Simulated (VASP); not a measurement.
Runs of VASP 6.6.1 on AgI. The structure is that of space group F-43m (No. 216), or close to it. The cells are those of the table. 

| level | cell | cutoff (eV) | smearing | gap on the mesh (eV) | pressure (GPa) |
| --- | --- | --- | --- | --- | --- |
| PBE | a = 4.656 Å, angles 119.8, 120.1, 90.1°, 2 atoms | 500 | fermi-dirac 0.02 eV | 1.34 | 0.5 |
| r2SCAN | a = 4.651 Å, angles 120.0, 120.0, 89.9°, 2 atoms | 550 | gaussian 0.01 eV | 1.79 | (b) |
| PBE | a = 4.859 Å, angles 120.0, 120.0, 89.9°, 2 atoms | 500 | fermi-dirac 0.02 eV | (c) | (a) |
| r2SCAN | a = 4.859 Å, angles 120.0, 120.0, 89.9°, 2 atoms | 550 | gaussian 0.01 eV | 1.81 | -2.8 |
| PBE | a = 4.651 Å, angles 120.0, 120.0, 89.9°, 2 atoms | 500 | fermi-dirac 0.02 eV | 1.34 | 0.6 |

Alike in all rows: task single point; potentials or basis VASP PAW PBE potentials, release 64 (Ag, I); no spin polarisation; k mesh 8 × 8 × 8.

Task: Estimate the missing entries.

Result: (a) -2.1; (b) -0.1; (c) 1.36.

Caveats: spin-orbit coupling is left out, which moves the levels of the heavy elements; the PAW data sets were made with another functional, which shifts forces and pressure a little (at least some runs).

A k mesh can miss the band edges, and the runs leave out spin-orbit coupling on Ag, I.

Wall-clock times with 2 atoms in the input: PBE single point (3 runs), 42 to 68 s each; r2SCAN single point (2 runs), 2.9 to 4.1 min each. They ran on one MPI rank of Intel Xeon Platinum 8488C (Sapphire Rapids). Launch command: `mpirun -np 1 vasp_std > vasp.out`. This isn't a like-for-like benchmark. The hosts were shared, so the times are rough.
